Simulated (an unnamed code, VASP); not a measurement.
Ru: VASP beside the unnamed code

```
CELL_PARAMETERS angstrom
4.18193 0.00000 0.00000
-2.09096 3.62166 0.00000
0.00000 0.00000 2.62787
ATOMIC_POSITIONS crystal
Ru 0.00000 0.00000 0.00000
Ru 0.33333 0.66667 0.50000
Ru 0.66667 0.33333 0.50000
```

Alike in both runs: task single point; functional r2SCAN; k mesh 10 × 10 × 13; occupations fermi-dirac, width 0.05 eV; collinear spin.

```csv
,VASP,unnamed code
version,VASP 6.6.1,unnamed code
potentials or method,"VASP PAW PBE potentials, release 64 (Ru_pv)","plane waves (500 eV) with PAW, scalar-relativistic"
plane-wave cutoff (eV),520,500
valence electrons in the cell,42,48
```

The unnamed code gave:

| Quantity | Value |
| --- | --- |
| pressure (GPa) | 14.4 |
| traceless stress, the component that is largest in VASP (GPa) | -0.58 |
| net moment per atom (μB) | 0.00 |

Question: Estimate VASP's values.

Answer: Pressure (GPa): 16.2; traceless stress, the component that is largest in VASP (GPa): -0.81; net moment per atom (μB): 0.00.

VASP's potentials were made for PBE, not for r2SCAN. The functional is the same, so the differences come from potentials, cutoffs and numerics. VASP's potentials hold 42 valence electrons a cell and the unnamed code's 48, so a difference there can come from the potentials and not from the codes. The unnamed code's warnings: seeded moment not kept, stability check not made.

Time and hardware:

- unnamed code: 43 s of wall time on 2 threads of an Arm Neoverse V2, started by `dft run input.yaml --threads 2 --pin off --max-ram 6144MiB --backend cpu --events-out ev --progress --plain --runs-dir out`.

Each run was timed once on a shared host, so it is rough. A run may also have computed things that aren't shown. The unnamed code was a development build.
